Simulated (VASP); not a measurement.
# Fe in VASP: single point with PBE

Aim: the single point of Fe with PBE.

All numbers are computed with VASP 6.6.1; they aren't measurements. Logs are shortened: lines on timing, memory, paths and dates and some standing lists are left out, and cuts for length are marked.

## 1. The cell of the first run

The cell holds a slab with vacuum, 7 atoms: a = 2.452 Å, b = 2.452 Å, c = 28.012 Å, α = 90.00°, β = 90.00°, γ = 109.47°.

## 2. Single point, PBE, collinear spin, ferromagnetic start

The input, INCAR:

```
PREC = Accurate
ENCUT = 520
EDIFF = 1E-7
ISMEAR = -1
SIGMA = 0.1
LREAL = False
LASPH = True
NELM = 150
ALGO = Normal
ISIF = 2
LWAVE = False
LCHARG = False
ISPIN = 2
MAGMOM = 2.5 2.5 2.5 2.5 2.5 2.5 2.5
LORBIT = 11
LMAXMIX = 4
LDIPOL = True
IDIPOL = 3
DIPOL = 0.5 0.5 0.500
GGA = PE
NBANDS = 41
KPAR = 4
```

The input, KPOINTS:

```
regular mesh
0
Gamma
  17 17 1
```

The input, POSCAR:

```
Fe
1.0
    2.4520239110      0.0000000000      0.0000000000
   -0.8173413037      2.3117903135      0.0000000000
    0.0000000000      0.0000000000     28.0124000000
Fe
7
Direct
    0.0000000000      0.0000000000      0.2857892737
    0.5000000000      0.5000000000      0.3570597879
    0.0000000000      0.0000000000      0.4288055325
    0.5000000000      0.5000000000      0.5000000007
    0.0000000000      0.0000000000      0.5711944680
    0.5000000000      0.5000000000      0.6429402121
    0.0000000000      0.0000000000      0.7142107252
```

Potentials or basis: VASP PAW PBE potentials, release 64 (Fe).

Run with:

```
$ cat potpaw_PBE.64/Fe/POTCAR > POTCAR
$ mpirun -np 4 vasp_std > vasp.out
```

OUTCAR:

```text
PREC = Accurate
   ENCUT = 520
   EDIFF = 1E-7
   ISMEAR = -1
   LREAL = False
   LASPH = True
   NELM = 150
   ISIF = 2
   ISPIN = 2
   LORBIT = 11
   GGA = PE

 ion  position               nearest neighbor table
   1  0.000  0.000  0.286-   2 2.45   2 2.45   2 2.83   2 2.83
   2  0.500  0.500  0.357-   1 2.45   1 2.45   3 2.46   3 2.46   1 2.83   1 2.83   3 2.84   3 2.84

   3  0.000  0.000  0.429-   4 2.45   4 2.45   2 2.46   2 2.46   4 2.83   4 2.83   2 2.84   2 2.84

   4  0.500  0.500  0.500-   5 2.45   5 2.45   3 2.45   3 2.45   5 2.83   5 2.83   3 2.83   3 2.83

   5  0.000  0.000  0.571-   4 2.45   4 2.45   6 2.46   6 2.46   4 2.83   4 2.83   6 2.84   6 2.84

   6  0.500  0.500  0.643-   7 2.45   7 2.45   5 2.46   5 2.46   7 2.83   7 2.83   5 2.84   5 2.84

   7  0.000  0.000  0.714-   6 2.45   6 2.45   6 2.83   6 2.83

  LATTYP: Found a base centered orthorhombic cell.
 ALAT       =     2.8313533302
 B/A-ratio  =     1.4142135624
 C/A-ratio  =     9.8936433336

  Lattice vectors:

 A1 = (   2.4520239110,   0.0000000000,   0.0000000000)
 A2 = (  -0.8173413037,   2.3117903135,   0.0000000000)
 A3 = (   0.0000000000,   0.0000000000,  28.0124000000)

Analysis of symmetry for initial positions (statically):
=====================================================================
 Subroutine PRICEL returns:
 Original cell was already a primitive cell.

 Routine SETGRP: Setting up the symmetry group for a
 base centered orthorhombic supercell.

 Subroutine GETGRP returns: Found  8 space group operations
 (whereof  8 operations were pure point group operations)
 out of a pool of  8 trial point group operations.

The static configuration has the point symmetry D_2h.

Analysis of symmetry for dynamics (positions and initial velocities):
=====================================================================
 Subroutine PRICEL returns:
 Original cell was already a primitive cell.

 Routine SETGRP: Setting up the symmetry group for a
 base centered orthorhombic supercell.

 Subroutine GETGRP returns: Found  8 space group operations
 (whereof  8 operations were pure point group operations)
 out of a pool of  8 trial point group operations.

The dynamic configuration has the point symmetry D_2h.

Analysis of structural, dynamic, and magnetic symmetry:
=====================================================================
 Subroutine PRICEL returns:
 Original cell was already a primitive cell.

 Routine SETGRP: Setting up the symmetry group for a
 base centered orthorhombic supercell.

 Subroutine GETGRP returns: Found  8 space group operations
 (whereof  8 operations were pure point group operations)
 out of a pool of  8 trial point group operations.

The overall configuration has the point symmetry D_2h.

 Subroutine INISYM returns: Found  8 space group operations
 (whereof  8 operations are pure point group operations),
 and found     1 'primitive' translations

----------------------------------------------------------------------------------------

                                     Primitive cell

  volume of cell :     158.7901

  direct lattice vectors                    reciprocal lattice vectors
     2.452023911  0.000000000  0.000000000     0.407826366  0.144188394  0.000000000
    -0.817341304  2.311790313  0.000000000     0.000000000  0.432565183  0.000000000
     0.000000000  0.000000000 28.012400000     0.000000000  0.000000000  0.035698476

  length of vectors
     2.452023911  2.452023911 28.012400000     0.432565183  0.432565183  0.035698476

  position of ions in fractional coordinates (direct lattice)
     0.000000000  0.000000000  0.285789274
     0.500000000  0.500000000  0.357059788
     0.000000000  0.000000000  0.428805533
     0.500000000  0.500000000  0.500000001
     0.000000000  0.000000000  0.571194468
     0.500000000  0.500000000  0.642940212
     0.000000000  0.000000000  0.714210725

  ion indices of the primitive-cell ions
   primitive index   ion index
                 1           1
                 2           2
                 3           3
                 4           4
                 5           5
                 6           6
                 7           7

----------------------------------------------------------------------------------------

 KPOINTS: regular mesh

Automatic generation of k-mesh.
 Grid dimensions read from file:
 generate k-points for:   17   17    1

 Generating k-lattice:

  Cartesian coordinates                     Fractional coordinates (reciprocal lattice)
     0.023989786  0.008481670  0.000000000     0.058823529 -0.000000000  0.000000000
     0.000000000  0.025445011  0.000000000     0.000000000  0.058823529  0.000000000
     0.000000000  0.000000000  0.035698476     0.000000000  0.000000000  1.000000000

  Length of vectors
     0.025445011  0.025445011  0.035698476

  Shift w.r.t. Gamma in fractional coordinates (k-lattice)
     0.000000000  0.000000000  0.000000000

 Subroutine IBZKPT returns following result:
 ===========================================

 Found     81 irreducible k-points:

 Following reciprocal coordinates:
            Coordinates               Weight
  0.000000  0.000000  0.000000      1.000000
  0.058824  0.000000  0.000000      4.000000
  0.117647 -0.000000  0.000000      4.000000
  0.176471 -0.000000  0.000000      4.000000
  0.235294 -0.000000  0.000000      4.000000
  0.294118 -0.000000  0.000000      4.000000
[... 16 lines left out ...]
 -0.176471  0.058824  0.000000      4.000000
 -0.117647  0.058824  0.000000      4.000000
 [... further k-points ...]
   k-points           NKPTS =     81   k-points in BZ     NKDIM =     81   number of bands    NBANDS=     41
   number of dos      NEDOS =    301   number of ions     NIONS =      7
   total plane-waves  NPLWV =  68040
   dimension x,y,z NGX =    18 NGY =   18 NGZ =  210
   dimension x,y,z NGXF=    36 NGYF=   36 NGZF=  420
   ions per type =               7
   NGX,Y,Z   is equivalent  to a cutoff of  12.20, 12.20, 12.46 a.u.
   NGXF,Y,Z  is equivalent  to a cutoff of  24.41, 24.41, 24.93 a.u.
 SYSTEM =  unknown system
   PREC   = accura    normal or accurate (medium, high low for compatibility)
   ISTART =      0    job   : 0-new  1-cont  2-samecut
   ICHARG =      2    charge: 1-file 2-atom 10-const
   ISPIN  =      2    spin polarized calculation?
   LNONCOLLINEAR =      F non collinear calculations
   LSORBIT =      F    spin-orbit coupling
   LASPH  =      T    aspherical Exc in radial PAW
   ENCUT  =  520.0 eV  38.22 Ry    6.18 a.u.   4.56  4.56 52.08*2*pi/ulx,y,z
   NELM   =    150;   NELMIN=  2; NELMDL= -5     # of ELM steps
   EDIFF  = 0.1E-06   stopping-criterion for ELM
   LREAL  =      F    real-space projection
   EDIFFG = 0.1E-05   stopping-criterion for IOM
   NSW    =      0    number of steps for IOM
   IBRION =     -1    ionic relax: 0-MD 1-quasi-New 2-CG
   NFREE  =      0    steps in history (QN), initial steepest desc. (CG)
   ISIF   =      2    stress and relaxation
   ISYM   =      2    0-nonsym 1-usesym 2-fastsym
   POTIM  = 0.5000    time-step for ionic-motion
   TEBEG  =    0.0;   TEEND  =   0.0 temperature during run
   PSTRESS=    0.0 pullay stress
   NELECT =      56.0000    total number of electrons
   NUPDOWN=      -1.0000    fix difference up-down
   EMIN   =  10.00;   EMAX   =-10.00  energy-range for DOS
   EFERMI =   0.00;   METHOD = LEGACY
   ISMEAR =    -1;   SIGMA  =   0.10  broadening in eV -4-tet -1-fermi 0-gaus
   EFERMI_NEDOS =   21; number of points for ismear=-14 and -15
   IALGO  =     38    algorithm
   IMIX   =      4    mixing-type and parameters
     AMIX     =   0.40;   BMIX     =  1.00
     AMIX_MAG =   1.60;   BMIX_MAG =  1.00
  volume/ion in A,a.u.               =      22.68       153.08
  Fermi-wavevector in a.u.,A,eV,Ry     =   1.156635  2.185723 18.201938  1.337805
  Thomas-Fermi vector in A             =   2.293254
   LORBIT       =     11    0 simple, 1 ext, 2 COOP (PROOUT), +10 PAW based schemes
   GGA     = PE    functional components
   LHFCALC =     F    Hartree Fock is set to
   AEXX    =    0.0000 exact exchange contribution
   IVDW    =     0    specifies the selected vdW correction
   LEPSILON=     F    determine dielectric tensor
   LRPA    =     F    only Hartree local field effects (RPA)
 spin polarized calculation
  energy-cutoff  :      520.00
  volume of cell :      158.79
 maximum number of plane-waves:      4351
   NGX =  9   NGY =  9   NGZ =105

 number of electron      55.9999963 magnetization      16.2186293

 dipolmoment           0.000000      0.000000     -0.000000 electrons x Angstroem

 Free energy of the ion-electron system (eV)
  ---------------------------------------------------
  ext. energy  EPLUGINS =         0.00000000
  ---------------------------------------------------
  free energy    TOTEN  =       -56.08484434 eV

  energy without entropy =      -55.84087866  energy(sigma->0) =      -55.96286150

 E-fermi :   0.6495     XC(G=0):  -7.2841

 val. band max:        0.6485444494   @ k =   0.1765  -0.0000   0.0000
 cond. band min:       0.6506670153   @ k =   0.4706   0.0588   0.0000
 fundamental gap:      0.0021225659
 Fermi energy:         0.6495363320

 spin component 1

 k-point     1 :       0.0000    0.0000    0.0000
  band No.  band energies     occupation
      1      -7.6273      1.00000
      2      -7.1376      1.00000
      3      -6.3585      1.00000
      4      -5.4205      1.00000
      5      -4.6649      1.00000
      6      -4.3445      1.00000
[... 32 lines left out ...]
     39       0.0706      0.99695
     40       0.5003      0.81648

 k-point     2 :       0.0588    0.0000    0.0000
  band No.  band energies     occupation
      1      -7.5205      1.00000
      2      -7.0339      1.00000
      3      -6.2592      1.00000
      4      -5.3253      1.00000
      5      -4.5742      1.00000
      6      -4.2634      1.00000
[... 939 lines left out ...]
  band No.  band energies     occupation
      1      -7.2398      1.00000
      2      -6.7616      1.00000
      3      -6.0026      1.00000
      4      -5.0918      1.00000
      5      -4.3645      1.00000
      6      -4.0769      1.00000
[... 32 lines left out ...]
     39       0.4114      0.91538
     40       0.5590      0.71205

 [... further k-points ...]

 spin component 2

 k-point     1 :       0.0000    0.0000    0.0000
  band No.  band energies     occupation
      1      -7.4561      1.00000
      2      -6.9382      1.00000
      3      -6.1205      1.00000
      4      -5.0778      1.00000
      5      -4.0396      1.00000
      6      -3.3160      1.00000
[... 32 lines left out ...]
     39       2.5087      0.00000
     40       2.5991      0.00000

 k-point     2 :       0.0588    0.0000    0.0000
  band No.  band energies     occupation
      1      -7.3487      1.00000
      2      -6.8336      1.00000
      3      -6.0199      1.00000
      4      -4.9814      1.00000
      5      -3.9458      1.00000
      6      -3.2255      1.00000
[... 939 lines left out ...]
  band No.  band energies     occupation
      1      -7.0658      1.00000
      2      -6.5581      1.00000
      3      -5.7568      1.00000
      4      -4.7349      1.00000
      5      -3.7144      1.00000
      6      -3.0021      1.00000
[... 32 lines left out ...]
     39       2.7940      0.00000
     40       2.8723      0.00000

 [... further k-points ...]

 [bands above 40 left out]

------------------------ aborting loop because EDIFF is reached ----------------------------------------

 vacuum level on the upper side and lower side of the slab       (xc-potential included)        -0.017        -0.017

  FORCE on cell =-STRESS in cart. coord.  units (eV):
  Direction    XX          YY          ZZ          XY          YZ          ZX
  --------------------------------------------------------------------------------------
  -------------------------------------------------------------------------------------
  Total       -0.7608069     -0.9824940     -0.0233199     -0.3135129      0.0000000      0.0000000
  in kB       -7.6764705     -9.9132722     -0.2352960     -3.1633153      0.0000000      0.0000000
  external PRESSURE =      -5.9416796 kB  Pullay stress =       0.0000000 kB

 VOLUME and BASIS-vectors are now :
 -----------------------------------------------------------------------------
  energy-cutoff  :      520.00
  volume of cell :      158.79
      direct lattice vectors                 reciprocal lattice vectors
     2.452023911  0.000000000  0.000000000     0.407826366  0.144188394  0.000000000
    -0.817341304  2.311790313  0.000000000     0.000000000  0.432565183  0.000000000
     0.000000000  0.000000000 28.012400000     0.000000000  0.000000000  0.035698476

 POSITION                                       TOTAL-FORCE (eV/Angst)
 -----------------------------------------------------------------------------------
      0.00000      0.00000      8.00564        -0.000000      0.000000      0.007612
      0.81734      1.15590     10.00210         0.000000      0.000000     -0.010657
      0.00000      0.00000     12.01187         0.000000      0.000000      0.001863
      0.81734      1.15590     14.00620         0.000000      0.000000      0.000000
      0.00000      0.00000     16.00053        -0.000000      0.000000     -0.001863
      0.81734      1.15590     18.01030         0.000000     -0.000000      0.010657
      0.00000      0.00000     20.00676         0.000000     -0.000000     -0.007612
 -----------------------------------------------------------------------------------
    total drift:                                0.000000      0.000000     -0.000002

  FREE ENERGIE OF THE ION-ELECTRON SYSTEM (eV)
  ---------------------------------------------------
  free  energy   TOTEN  =       -56.0848443397 eV

  energy  without entropy=      -55.8408786561  energy(sigma->0) =      -55.96286150

 vacuum level on the upper side and lower side of the slab         5.413         5.413

 total charge

# of ion       s       p       d       tot
------------------------------------------
    1        0.478   0.400   6.219   7.096
    2        0.485   0.534   6.251   7.270
    3        0.487   0.541   6.241   7.270
    4        0.489   0.547   6.241   7.277
    5        0.487   0.541   6.241   7.270
    6        0.485   0.534   6.251   7.270
    7        0.478   0.400   6.219   7.096
--------------------------------------------------
tot          3.389   3.498  43.663  50.550

 magnetization (x)

# of ion       s       p       d       tot
------------------------------------------
    1       -0.004  -0.016   2.571   2.551
    2       -0.015  -0.055   2.336   2.267
    3       -0.013  -0.056   2.236   2.167
    4       -0.014  -0.058   2.210   2.139
    5       -0.013  -0.056   2.236   2.167
    6       -0.015  -0.055   2.336   2.267
    7       -0.004  -0.016   2.571   2.551
--------------------------------------------------
tot         -0.077  -0.311  16.495  16.107
```

Run time: 16 min. Hardware: 4 MPI ranks of Intel Xeon Platinum 8259CL at 2.50GHz (Skylake/Cascade Lake), shared host; peak memory 0.79 GiB.

Results:

```yaml
Free_energy: -56.0848 eV
Largest_force: 0.011 eV/Å
Net_moment: 16.22 μB per cell
Site_moments: Fe +2.55, +2.27, +2.17, +2.14 (each value once) μB
Valence_electrons_inside_the_program's_atomic_spheres: Fe 7.10, 7.27, 7.28 (each value once)
```

Forces on the atoms (eV/Å):
```
Fe   0.000  0.000  0.008
Fe   0.000  0.000 -0.011
Fe   0.000  0.000  0.002
Fe   0.000  0.000  0.000
Fe   0.000  0.000 -0.002
Fe   0.000  0.000  0.011
Fe   0.000  0.000 -0.008
```

Caveat: the highest band is partly filled, so the run has too few bands.
